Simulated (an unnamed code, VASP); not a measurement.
**Ga: VASP beside the unnamed code**

INCAR

```
SYSTEM = Ga
  PREC = Accurate
  ENCUT = 600
  EDIFF = 1E-7
  ISMEAR = -1
  SIGMA = 0.1
  LREAL = .False.
  LASPH = .True.
  NELM = 80
  ALGO = Normal
  ISIF = 3
  LWAVE = .False.
  LCHARG = .False.
  IBRION = 2
  NSW = 80
  EDIFFG = -0.01
```

The input KPOINTS:

```
regular mesh
0
Gamma
  13 13 13
  0 0 0
```

Contents of POSCAR:

```
Ga
1.0
    0.0000000000      2.1397919757      2.1397919757
    2.1397919757      0.0000000000      2.1397919757
    2.1397919757      2.1397919757      0.0000000000
Ga
1
Direct
    0.0000000000      0.0000000000      0.0000000000
```

Input for the unnamed code:

```yaml
crystal:
  lattice:
    - [0.0, 2.1397919757, 2.1397919757]
    - [2.1397919757, 0.0, 2.1397919757]
    - [2.1397919757, 2.1397919757, 0.0]
  atoms:
    - { symbol: Ga, position: [0.0, 0.0, 0.0] }
hamiltonian:
  xc: lda
  pseudopotentials:
    kind: paw
    paw:
      Ga: "pseudopotentials/Ga.paw"
basis:
  ecutwfc: 420
  fft_grid_basis: typed
kpoints:
  mp_grid: { grid: [13, 13, 13], shift: [0, 0, 0] }
magnetization:
  spin_polarized: false
scf:
  occupations: { method: fermi_dirac, width: 0.1 }
relax:
  max_steps: 60
  f_tol: 0.01
  cell: {}
```

Alike in both runs: task relaxation of cell and atoms; functional LDA; k mesh 13 × 13 × 13; occupations fermi-dirac, width 0.1 eV; no spin polarisation.

```csv
,VASP,unnamed code
version,VASP 6.6.1,unnamed code
potentials or method,"VASP PAW LDA potentials, release 64 (Ga_d), cutoff 600 eV","plane waves (420 eV) with PAW, scalar-relativistic"
valence electrons in the cell,13,13
```

The unnamed code gave:

```
relaxed volume (Å³/atom)                                     : 17.19
relaxed cell length with the largest relative difference (Å) : 2.897
```

Which values does VASP return?

Relaxed volume (Å³/atom): 17.23; relaxed cell length with the largest relative difference (Å): 2.899.

LDA's correlation is that of Perdew and Zunger in VASP and of Perdew and Wang (1992) in the unnamed code.

Time and hardware:

- unnamed code: 4.1 s of wall time on 2 threads of an Intel Xeon Platinum 8375C (Ice Lake).

Each time is that of a single run on a shared host, so it is rough. The unnamed code's time covers its whole relaxation, of 5 steps. The unnamed code was a development build.
